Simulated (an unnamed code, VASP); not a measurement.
## TaN in VASP and in the unnamed code

```
Ta N
1.0
    -0.00013   -2.19265   -2.19261
    -2.19278    0.00039   -2.19315
     2.17257    2.17351   -4.36582
Ta N
2 2
Direct
  0.75001 0.75000 0.75000
  0.24999 0.25000 0.25000
  0.00000 0.00000 0.00000
  0.50000 0.50000 0.50000
```

Change from the starting cell: cell sheared at random, sigma 0.03, atoms nudged by 0.01 Å; relaxed back.

Alike in both runs: functional PBEsol; k mesh 12 × 12 × 12; occupations gaussian, width 0.15 eV; no spin polarisation.

The unnamed code relaxed the structure, and its values are those at the end. VASP's run is a single point on that final structure, the one shown.

```csv
,VASP,unnamed code
version,VASP 6.6.1,unnamed code
potentials or method,"VASP PAW PBE potentials, release 64 (Ta_pv, N)","scalar-relativistic, plane waves, PAW"
plane-wave cutoff (eV),520,420
valence electrons in the cell,32,36
```

The unnamed code gave:

| Property | Result |
| --- | --- |
| gap on the k mesh at the Fermi level (eV) | none |
| pressure (GPa) | 0.0 |

Q: Which values does VASP return?

A: gap on the k mesh at the Fermi level (eV): none; pressure (GPa): 1.0.

VASP's potentials were made for PBE, not for PBEsol. A gap of «none» marks a metal or a gap that the smearing closes. The functional is the same, so the differences come from potentials, cutoffs and numerics. VASP's potentials hold 32 valence electrons a cell and the unnamed code's 36, so a difference there can come from the potentials and not from the codes.

Neither program's run includes spin-orbit coupling.

How long it took:

- unnamed code: 7.5 min of wall time on 2 threads of an Arm Neoverse V1, started by `dft run input.yaml --threads 2 --pin off --max-ram 5120MiB --backend cpu --events-out ev --progress --plain --runs-dir out`.

Each run was timed once on a host shared with other jobs, which can slow it. The unnamed code's time covers its whole relaxation, of 8 steps. The unnamed code was a development build.
